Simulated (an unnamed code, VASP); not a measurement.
One calculation of WSe, two programs

File POSCAR:

```
WSe
1.0
    0.0000000000      2.5202868448      2.5202868448
    2.5202868448      0.0000000000      2.5202868448
    2.5202868448      2.5202868448      0.0000000000
W Se
1 1
Direct
    0.0000000000      0.0000000000      0.0000000000
    0.5000000000      0.5000000000      0.5000000000
```

Contents of INCAR.step1:

```
SYSTEM = WSe
  PREC = Accurate
  ENCUT = 600
  ISMEAR = 0
  SIGMA = 0.1
  LREAL = .FALSE.
  LASPH = .TRUE.
  NELM = 150
  ISPIN = 2
  MAGMOM = 2.74 0
  LMAXMIX = 4
  LDAU = .TRUE.
  LDAUTYPE = 2
  LDAUL = 2 -1
  LDAUU = 6.2 0
  LDAUJ = 0 0
  GGA = PE
  ALGO = Normal
  EDIFF = 1E-4
  LWAVE = .TRUE.
  LCHARG = .FALSE.
```

The input INCAR.step2:

```
SYSTEM = WSe
  PREC = Accurate
  ENCUT = 600
  EDIFF = 1E-7
  ISMEAR = 0
  SIGMA = 0.1
  LREAL = .FALSE.
  LASPH = .TRUE.
  NELM = 150
  ALGO = Normal
  ISIF = 3
  LWAVE = .FALSE.
  LCHARG = .FALSE.
  ISPIN = 2
  MAGMOM = 2.74 0
  LORBIT = 11
  LMAXMIX = 4
  LDAU = .TRUE.
  LDAUTYPE = 2
  LDAUL = 2 -1
  LDAUU = 6.2 0
  LDAUJ = 0 0
  LDAUPRINT = 1
  METAGGA = R2SCAN
  LMIXTAU = .TRUE.
  IBRION = 2
  NSW = 100
  EDIFFG = -0.05
  ISTART = 1
```

File KPOINTS:

```
Automatic mesh
0
G
  6 6 6
  0 0 0
```

Input for the unnamed code:

```yaml
crystal:
  lattice:
    - [0.0, 2.5202868448, 2.5202868448]
    - [2.5202868448, 0.0, 2.5202868448]
    - [2.5202868448, 2.5202868448, 0.0]
  atoms:
    - { symbol: W, position: [0.0, 0.0, 0.0], spin: 2.74 }
    - { symbol: Se, position: [0.5, 0.5, 0.5] }
basis:
  ecutwfc: 500
kpoints:
  mp_grid: { grid: [6, 6, 6] }
hamiltonian:
  xc: r2scan
  hubbard: { sites: [{ species: W, l: d, u_eff: 6.2 }] }
scf:
  occupations: { method: gaussian, width: 0.1 }
output:
  forces: true
  stress: true
  eigenvalues: true
  populations: true
magnetization:
  spin_polarized: true
relax:
  adjacent_minimum: "off"
  f_tol: 0.05
  max_steps: 80
  cell: { stress_tol: 0.5 }
```

Alike in both runs: task relaxation of cell and atoms; functional r2SCAN; k mesh 6 × 6 × 6; occupations gaussian, width 0.1 eV; collinear spin; Hubbard terms W d U = 6.2 eV.

|  | VASP | unnamed code |
| --- | --- | --- |
| version | VASP 6.6.1 | unnamed code |
| potentials or method | VASP PAW PBE potentials, release 64 (W_sv, Se), cutoff 600 eV | scalar-relativistic, plane waves, PAW |
| valence electrons in the cell | 20 | 30 |

```csv
,VASP,unnamed code,unnamed code less VASP
"gap on the k mesh at the Fermi level, each at its own relaxed structure (eV)",none,none,-
net moment per atom (μB),1.99,2.00,+0.015
size of the moment on the site where the two differ most (μB),0.07,0.24,+0.164
relaxed volume (Å³/atom),22.57,23.27,+0.695
relaxed cell length with the largest relative difference (Å),3.997,4.037,+0.0406
```

VASP's potentials were made for PBE, not for r2SCAN. Site moments also hang on the region over which each program counts them. The programs project onto different local orbitals, so the same U acts differently, and such runs can settle in different states. A gap of «none» marks a metal or a gap that the smearing closes. VASP's potentials hold 20 valence electrons a cell and the unnamed code's 30, so a difference there can come from the potentials and not from the codes. The unnamed code's warnings: filled band counts differ across k points.

Spin-orbit coupling is off throughout. Noted on VASP's run: the volume moved by over 15 %.

Time and hardware:

|  | unnamed code | VASP |
| --- | --- | --- |
| wall time | 39 s | not given |
| run on | 1 thread | 1 core |
| processor | virtual AMD Turin (Zen 5) | Intel Xeon 6975P-C (Granite Rapids) |
| launch command | `dft run input.yaml --threads 1 --pin off --max-ram 2560MiB --backend cpu --events-out ev --progress --plain --runs-dir out` | `mpirun -np 1 vasp_std > vasp.out` |

Each run was timed once on a shared host, so it is rough. The unnamed code's time covers its whole relaxation, of 6 steps. The unnamed code was a development build. These times show the scale of the cost.
